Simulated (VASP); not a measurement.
Write the native input for VASP 6.6.1 that does the following.

- Task: single point
- Functional: LDA
- Potentials or basis: VASP PAW LDA potentials, release 64 (Re, S)
- Cutoff: 520 eV
- k mesh: 4 × 4 × 1
- Occupations: gaussian, width 0.01 eV
- Spin: no spin polarisation
- Dipole correction: no
- Further INCAR settings: ALGO = Normal; EDIFF = 1e-06; NBANDS = 94; NELMDL = -8

The structure of ReS2 lies in POSCAR:

```
ReS2
1.0
    6.3029151087     -0.0076537296      0.0000000000
    3.0883994692      5.6090585892      0.0000000000
    0.0000000000      0.0000000000     23.0000000000
Re S
8 16
Direct
    0.1343415925      0.1876086257      0.3686896475
    0.2574470825      0.5617023089      0.3736992671
    0.7079277645      0.1601169123      0.3705009035
    0.6837592260      0.5890236238      0.3718240622
    0.1067015484      0.7421036550      0.6263006966
    0.2298070998      1.1161973977      0.6313103552
    0.6803893497      0.7147824416      0.6281760108
    0.6562209338      1.1436891191      0.6294990406
    0.8800361707      0.7782890881      0.3203288958
    0.3408844805      0.8097373947      0.3130294619
    0.0511669391      0.9394622712      0.4290767132
    0.0117650018      0.4792803313      0.4388718925
    0.5114663298      0.9710465209      0.4217793920
    0.8401339628      0.3168314901      0.2958024744
    0.5521956247      0.4318390579      0.4466444039
    0.3798823823      0.2699409542      0.3035300536
    0.8526823512      1.3327596243      0.5782206148
    0.3129815678      1.3643438554      0.5709232910
    0.0232641409      1.4940687484      0.6869706098
   -0.0157339011      1.0338654899      0.6964698836
    0.4841125175      1.5255169189      0.6796711024
    0.8119529578      0.8719667980      0.5533555646
    0.5240146850      0.9869749519      0.7041975321
    0.3523837537      0.8245256610      0.5611281305
```

One way to write it, as run:

INCAR

```
ALGO     = Normal         # electronic algorithm
EDIFF    = 1E-6           # SCF threshold, eV
ENCUT    = 520            # plane-wave cutoff, eV
GGA_COMPAT= F            
ISIF     = 2              # what is computed and relaxed
ISMEAR   = 0              # smearing method
LASPH    = T              # aspherical terms in the spheres
LCHARG   = F              # write CHGCAR
LREAL    = F              # projectors in reciprocal space
LWAVE    = F              # write WAVECAR
NBANDS   = 94             # bands
NELM     = 120            # most SCF steps
NELMDL   = -8           
PREC     = Accurate       # precision mode
SIGMA    = 0.01           # smearing width, eV
```

KPOINTS

```
k-points
0
Gamma
  4 4 1
```

Potentials or basis: VASP PAW LDA potentials, release 64 (Re, S).

Launch:

```console
$ cat potpaw_LDA.64/Re/POTCAR potpaw_LDA.64/S/POTCAR > POTCAR
$ mpirun -np 1 vasp_std > vasp.out
```

Results of the run:

```json
{"Largest force": "0.168 eV/Å", "Band gap on the k mesh": "1.34 eV"}
```

Caveat: spin-orbit coupling is left out, which moves the levels of the heavy elements.

Run time: 68 min on 1 thread of Oxide Virtual Turin-like Processor, with other jobs on the host, peak memory 0.86 GiB.
